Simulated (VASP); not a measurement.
# Li16H5F11 (P1) in VASP: a series of runs, part 2 of 2

VASP 6.6.1. Earlier steps stand in the parts before.

## (3) Relaxation of volume and atoms at fixed shape, PBEsol

This run uses another cell than the first one, of 7.99 Å³/atom.

The input, INCAR:

```
PREC     = Accurate       # precision mode
ENCUT    = 880            # plane-wave cutoff, eV
EDIFF    = 1E-7           # SCF threshold, eV
ISMEAR   = -1             # smearing method
SIGMA    = 0.05           # smearing width, eV
LREAL    = Auto         
LASPH    = T              # aspherical terms in the spheres
NELM     = 120            # most SCF steps
ALGO     = Normal         # electronic algorithm
ISIF     = 8              # what is computed and relaxed
LWAVE    = F              # write WAVECAR
LCHARG   = F              # write CHGCAR
GGA      = PS             # functional
IBRION   = 2              # ionic algorithm
NSW      = 100            # ionic steps
EDIFFG   = -0.03          # ionic threshold
ISYM     = -1           
GGA_COMPAT= F            
NELMIN   = 4
```

The input, KPOINTS:

```
explicit points
1
Reciprocal
  0.25000000   0.25000000   0.25000000 1
```

The input, POSCAR:

```
Li16H5F11
1.0
    7.9980580000      0.0000000000      0.0000000000
    0.0000000000      7.9980580000      0.0000000000
    0.0000000000      0.0000000000      7.9980580000
F H Li
22 10 32
Direct
    0.2521510000      0.0017240000      0.9974520000
    0.2537970000      0.4954740000      0.0031990000
    0.2487470000      0.5037320000      0.5030580000
    0.7508680000      0.9947000000      0.9992970000
    0.7528840000      0.9967510000      0.4966380000
    0.9986440000      0.2502040000      0.0009470000
    0.9958780000      0.2481040000      0.5029480000
    0.0018910000      0.7464290000      0.4977160000
    0.4983880000      0.2496320000      0.4985910000
    0.4971850000      0.7460910000      0.5041150000
    0.9998920000      0.0015160000      0.2482230000
    0.9997260000      0.0010390000      0.7520170000
    0.9979480000      0.5021870000      0.7563550000
    0.5019930000      0.0025120000      0.7517800000
    0.5020160000      0.4993000000      0.7472260000
    0.2486670000      0.2513990000      0.2517960000
    0.2506340000      0.2459440000      0.7461530000
    0.2527680000      0.7505950000      0.7498620000
    0.7502870000      0.2502170000      0.2493550000
    0.7512590000      0.2486730000      0.7516880000
    0.7495460000      0.7482040000      0.2529590000
    0.7512340000      0.7439950000      0.7516610000
    0.2501240000      0.9972670000      0.5023970000
    0.7559540000      0.5030020000      0.9976150000
    0.7515820000      0.4995450000      0.5014700000
    0.9993820000      0.7457400000      0.9994450000
    0.4945230000      0.2528280000      0.0006060000
    0.5000750000      0.7541090000      0.0042790000
    0.9966090000      0.4953780000      0.2508790000
    0.4950700000      0.0024820000      0.2467760000
    0.5030160000      0.4998800000      0.2484040000
    0.2487870000      0.7508150000      0.2515890000
    0.0045710000      0.0005770000      0.0032450000
    0.0011820000      0.0027980000      0.5005130000
    0.9978820000      0.4972370000      0.9956460000
    0.0024370000      0.5000430000      0.5002610000
    0.4991010000      0.9946210000      0.9998410000
    0.4999900000      0.0050310000      0.5009830000
    0.4943340000      0.4989240000      0.9997160000
    0.5007420000      0.5019980000      0.5031320000
    0.2464570000      0.2504420000      0.9984050000
    0.2486670000      0.2488750000      0.5030000000
    0.2429790000      0.7504860000      0.0000850000
    0.2491140000      0.7507970000      0.5008510000
    0.7517930000      0.2523930000      0.0048660000
    0.7498650000      0.2515360000      0.4972740000
    0.7486640000      0.7481600000      0.9942040000
    0.7505550000      0.7492630000      0.5036860000
    0.2505670000      0.0018120000      0.2511520000
    0.2468350000      0.9964420000      0.7502080000
    0.2516280000      0.5002380000      0.2503810000
    0.2500700000      0.5006560000      0.7496200000
    0.7479320000      0.0021490000      0.2421150000
    0.7516620000      0.0023720000      0.7487410000
    0.7486980000      0.4975020000      0.2521620000
    0.7475400000      0.5023450000      0.7464790000
    0.0002120000      0.2535750000      0.2496330000
    0.0009410000      0.2481120000      0.7488800000
    0.9985670000      0.7530590000      0.2484450000
    0.0012940000      0.7474270000      0.7530220000
    0.4999920000      0.2544580000      0.2474790000
    0.4983560000      0.2491640000      0.7473290000
    0.4988480000      0.7429860000      0.2456080000
    0.5007100000      0.7490730000      0.7547450000
```

Potentials or basis: VASP PAW PBE potentials, release 64 (F, H, Li_sv).

On the command line:

```console
cat potpaw_PBE.64/F/POTCAR potpaw_PBE.64/H/POTCAR potpaw_PBE.64/Li_sv/POTCAR > POTCAR
mpirun -np 1 vasp_std > vasp.out
```

It took 29 min on 1 thread of AMD EPYC 9R45 (Zen 5), shared host; peak memory 1.1 GiB.

The run converged. Its results:

| Property | Result |
| --- | --- |
| Free energy | -277.0951 eV |
| Relaxed volume | 8.07 Å³/atom |
| Relaxed cell | a = 8.024 Å, b = 8.024 Å, c = 8.024 Å, α = 90.00°, β = 90.00°, γ = 90.00° |
| Space group after relaxing (to 0.1 Å) | P1 (No. 1) |
| Energy gained by relaxing | 3.4 meV/atom |
| Ionic steps | 11 |
| Pressure after relaxing | 0.0 GPa |
| Largest force after relaxing | 0.029 eV/Å |
| Band gap on the k mesh | 5.96 eV |

Forces in eV/Å, atoms in the order of the input:
```
F   -0.006 -0.009  0.000
F    0.011  0.005 -0.007
F   -0.012 -0.015 -0.004
F   -0.001  0.002  0.003
F   -0.007 -0.002  0.017
F   -0.004  0.003  0.009
F    0.006  0.009 -0.003
F   -0.001 -0.002  0.000
F   -0.002 -0.006 -0.007
F    0.004 -0.001  0.004
F    0.011  0.005 -0.001
F    0.004  0.000  0.002
F   -0.006 -0.001  0.005
F    0.003 -0.001  0.001
F    0.007 -0.007  0.000
F   -0.003 -0.007  0.005
F   -0.006  0.005 -0.006
F   -0.005  0.002  0.009
F    0.003  0.004  0.012
F   -0.009  0.003 -0.006
F   -0.005 -0.007  0.007
F   -0.004 -0.001  0.005
H   -0.004  0.001 -0.006
H   -0.003 -0.001  0.008
H   -0.004 -0.005 -0.008
H    0.004  0.003 -0.008
H    0.008 -0.002  0.007
H    0.001  0.004  0.001
H   -0.002 -0.004  0.000
H    0.000  0.000  0.006
H    0.006 -0.007  0.000
H    0.002  0.003 -0.002
Li  -0.003  0.004 -0.001
Li   0.001 -0.008  0.001
Li   0.001  0.002 -0.009
Li   0.006  0.002  0.017
Li   0.003 -0.010 -0.009
Li   0.002 -0.008  0.003
Li   0.021 -0.013  0.006
Li   0.008  0.008 -0.006
Li   0.001  0.010 -0.015
Li   0.004  0.009  0.005
Li  -0.026 -0.008  0.010
Li   0.007  0.001  0.003
Li   0.009 -0.007  0.005
Li   0.002  0.000 -0.007
Li   0.003  0.006 -0.005
Li  -0.009  0.004  0.008
Li   0.006  0.000  0.002
Li  -0.003  0.005 -0.019
Li   0.000  0.003 -0.017
Li  -0.005 -0.006  0.003
Li  -0.010 -0.007 -0.004
Li   0.014  0.001  0.016
Li   0.007  0.010  0.000
Li   0.006 -0.008  0.001
Li   0.007  0.009  0.011
Li   0.007  0.010 -0.002
Li   0.000  0.000 -0.008
Li  -0.008  0.000 -0.008
Li  -0.023  0.004 -0.012
Li  -0.013  0.006 -0.001
Li  -0.003 -0.003 -0.006
Li  -0.004  0.011 -0.010
```

Stress tensor (GPa, compression positive):
```
 0.02 -0.06 -0.01
-0.06  0.01  0.00
-0.01  0.00 -0.03
```

Step by step:
| step | energy change (eV) | largest force (eV/Å) | pressure (GPa) | volume (Å³) |
| --- | --- | --- | --- | --- |
| 1 | 0.0000 | 0.3682 | 0.58 | 511.63 |
| 2 | -0.0940 | 0.2425 | 0.28 | 513.76 |
| 3 | -0.1728 | 0.1483 | -0.41 | 519.25 |
| 4 | -0.1759 | 0.1326 | -0.30 | 518.33 |
| 5 | -0.2001 | 0.0945 | -0.14 | 517.28 |
| 6 | -0.2110 | 0.0700 | 0.07 | 515.80 |
| 7 | -0.2112 | 0.0699 | 0.05 | 515.97 |
| 8 | -0.2165 | 0.0454 | 0.05 | 516.10 |
| 9 | -0.2177 | 0.0545 | 0.04 | 516.21 |
| 10 | -0.2196 | 0.0306 | 0.01 | 516.54 |
| 11 | -0.2197 | 0.0292 | 0.00 | 516.58 |

Final structure:
```
F H Li
1.0
     8.02379    0.00000    0.00000
     0.00000    8.02379    0.00000
     0.00000    0.00000    8.02379
F H Li
22 10 32
Direct
  0.24937 0.00025 0.99974
  0.24905 0.49883 0.99966
  0.24999 0.50007 0.50044
  0.74988 0.99917 0.99971
  0.74938 0.99986 0.49968
  0.99951 0.24935 0.99986
  0.99974 0.24917 0.50010
  0.99971 0.74980 0.50067
  0.49980 0.25009 0.50002
  0.50004 0.74951 0.50077
  0.99925 0.99977 0.25008
  0.99965 0.99919 0.75003
  0.99957 0.49944 0.74970
  0.49975 0.99946 0.75055
  0.49945 0.49970 0.75003
  0.24909 0.25065 0.25019
  0.25024 0.24913 0.75005
  0.25000 0.74964 0.75061
  0.74974 0.24882 0.24983
  0.74961 0.24981 0.75031
  0.74971 0.75102 0.25081
  0.74982 0.74925 0.75001
  0.25070 0.99871 0.49842
  0.74873 0.50038 0.00128
  0.74985 0.49967 0.49831
  0.99965 0.74775 0.00240
  0.50018 0.25045 0.00178
  0.49962 0.74858 0.00272
  0.99874 0.50135 0.24967
  0.49797 0.99914 0.24886
  0.50009 0.50105 0.24833
  0.25056 0.74945 0.24967
  0.99999 0.00005 0.00015
  0.99953 0.99985 0.49989
  0.00053 0.49958 0.99990
  0.00044 0.49995 0.50015
  0.49977 0.99990 0.99995
  0.50016 0.99972 0.50029
  0.49892 0.50021 0.99978
  0.49893 0.49995 0.50071
  0.24959 0.24986 0.00055
  0.24995 0.25017 0.49971
  0.25038 0.74972 0.00003
  0.25009 0.74935 0.50010
  0.75007 0.24959 0.00043
  0.74985 0.24960 0.49972
  0.74975 0.75010 0.00075
  0.74992 0.75011 0.49967
  0.24923 0.00021 0.24866
  0.25002 0.99973 0.75106
  0.25004 0.49960 0.24965
  0.24999 0.49996 0.75026
  0.75027 0.99993 0.24971
  0.74967 0.99972 0.75006
  0.74963 0.50001 0.24965
  0.74976 0.50012 0.75052
  0.99954 0.24944 0.24992
  0.99983 0.24981 0.75003
  0.99809 0.75027 0.25191
  0.99990 0.74972 0.74970
  0.50040 0.24995 0.25071
  0.50017 0.24993 0.74956
  0.50075 0.74980 0.25102
  0.50012 0.74957 0.74973
```

Levels at points of the mesh, in eV from the valence-band top:
| k point | band 126 | band 127 | band 128 | band 129 | band 130 | band 131 | band 132 | band 133 | band 134 | band 135 |
| --- | --- | --- | --- | --- | --- | --- | --- | --- | --- | --- |
| (0.25, 0.25, 0.25) | -0.74 | -0.59 | -0.33 | -0.06 | 0.00 | 5.96 | 6.15 | 6.30 | 6.36 | 6.56 |

Caveat: the PAW data sets were made with another functional, which shifts forces and pressure a little; a shifted mesh leaves out Γ, where band edges can lie.
